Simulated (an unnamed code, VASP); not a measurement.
# Pb: VASP beside the unnamed code

The input INCAR:

```
ALGO = Normal
EDIFF = 1E-6
ENCUT = 500
GGA = PE
GGA_COMPAT = False
ISIF = 2
ISMEAR = 0
LASPH = True
LCHARG = True
LELF = True
LREAL = False
LVHAR = True
LWAVE = False
NBANDS = 13
NELM = 120
PREC = Accurate
SIGMA = 0.1
```

Contents of KPOINTS:

```
k-points
0
Gamma
  12 12 12
```

The input POSCAR:

```
Pb
1.0
    3.2543778865      0.0000000000      0.0000000000
    0.0000000000      3.2543778865      0.0000000000
    0.0000000000      0.0000000000      3.2543778865
Pb
1
Direct
    0.0000000000      0.0000000000      0.0000000000
```

Input for the unnamed code:

```yaml
crystal:
  lattice:
    - [3.2543778865, 0.0, 0.0]
    - [0.0, 3.2543778865, 0.0]
    - [0.0, 0.0, 3.2543778865]
  atoms:
    - { symbol: Pb, position: [0.0, 0.0, 0.0] }
basis:
  ecutwfc: "800 eV"
kpoints:
  mp_grid: { grid: [12, 12, 12] }
hamiltonian:
  xc: pbe
scf:
  occupations: { method: gaussian, width: 0.1 }
output:
  forces: true
  eigenvalues: true
  stress: true
```

Alike in both runs: task single point; functional PBE; k mesh 12 × 12 × 12; occupations gaussian, width 0.1 eV; no spin polarisation.

|  | VASP | unnamed code |
| --- | --- | --- |
| version | VASP 6.6.1 | unnamed code |
| potentials or method | VASP PAW PBE potentials, release 64 (Pb_d), cutoff 500 eV | scalar-relativistic, plane waves, PAW |
| valence electrons in the cell | 14 | 14 |

The unnamed code gave:

```
gap on the k mesh at the Fermi level (eV) : none
pressure (GPa)                            : 0.0
```

**Question.** Estimate VASP's values.

**Answer.** gap on the k mesh at the Fermi level (eV): none; pressure (GPa): -0.1.

A gap of «none» marks a metal or a gap that the smearing closes. The functional is the same, so the differences come from potentials, cutoffs and numerics.

Spin-orbit coupling is off throughout.

Run times:

- unnamed code: 1.7 s of wall time on 2 threads of an Arm Neoverse V2, started by `dft run input.yaml --threads 2 --pin off --max-ram 5120MiB --backend cpu --events-out ev --progress --plain --runs-dir out`.

Each time is that of a single run on a shared host, so it is rough. A run may also have computed things that aren't shown. The unnamed code was a development build.
